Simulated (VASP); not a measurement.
## LiNbO3: single point with PBE

LiNbO3:

```
CELL_PARAMETERS angstrom
2.50482 1.44616 4.99862
-2.50482 1.44616 4.99862
0.00000 -2.89232 4.99862
ATOMIC_POSITIONS crystal
Li 0.25000 0.25000 0.25000
Li 0.75000 0.75000 0.75000
Nb 0.00000 0.00000 0.00000
Nb 0.50000 0.50000 0.50000
O 0.12076 0.37924 0.75000
O 0.75000 0.12076 0.37924
O 0.37924 0.75000 0.12076
O 0.87924 0.62076 0.25000
O 0.25000 0.87924 0.62076
O 0.62076 0.25000 0.87924
```

This cell differs from its parent crystal: atoms shifted along a free coordinate, c/a of the conventional cell at fixed volume 2.9934.

```json
{
  "Program": "VASP 6.6.1",
  "Task": "single point",
  "Functional": "PBE",
  "Potentials or basis": "VASP PAW PBE potentials, release 64 (Li_sv, Nb_sv, O)",
  "Cutoff": "520 eV",
  "k mesh": "6 × 6 × 6",
  "Occupations": "gaussian, width 0.05 eV",
  "Spin": "no spin polarisation",
  "Dipole correction": "no",
  "Further INCAR settings": "ALGO = Normal; EDIFF = 1e-06; NBANDS = 45"
}
```

- Largest force: 0.388 eV/Å
- Band gap on the k mesh: 2.19 eV (least direct gap 2.25 eV)

Forces on the atoms (eV/Å):
```
Li   0.000  0.000  0.000
Li   0.000  0.000  0.000
Nb   0.000  0.000  0.000
Nb   0.000  0.000  0.000
O    0.388  0.000  0.000
O   -0.194  0.336  0.000
O   -0.194 -0.336  0.000
O   -0.388  0.000  0.000
O    0.194 -0.336  0.000
O    0.194  0.336  0.000
```

Levels at points of the mesh, in eV from the valence-band top:
| k point | band 31 | band 32 | band 33 | band 34 | band 35 | band 36 | band 37 | band 38 |
| --- | --- | --- | --- | --- | --- | --- | --- | --- |
| (0.00, 0.00, 0.00) | -0.22 | -0.22 | 0.00 | 0.00 | 2.25 | 2.25 | 2.78 | 4.18 |
| (0.50, 0.00, 0.00) | -0.44 | -0.44 | -0.27 | -0.27 | 3.64 | 3.64 | 3.73 | 3.73 |
| (0.50, 0.50, 0.00) | -0.94 | -0.68 | -0.35 | -0.28 | 2.19 | 3.20 | 3.55 | 3.79 |
| (0.50, 0.50, 0.50) | -0.12 | -0.12 | -0.12 | -0.12 | 4.00 | 4.00 | 4.00 | 4.00 |

Wall time 5.7 min on 1 thread of Oxide Virtual Turin-like Processor, with other jobs on the host, peak memory 0.34 GiB.

 A k mesh can miss the band edges.
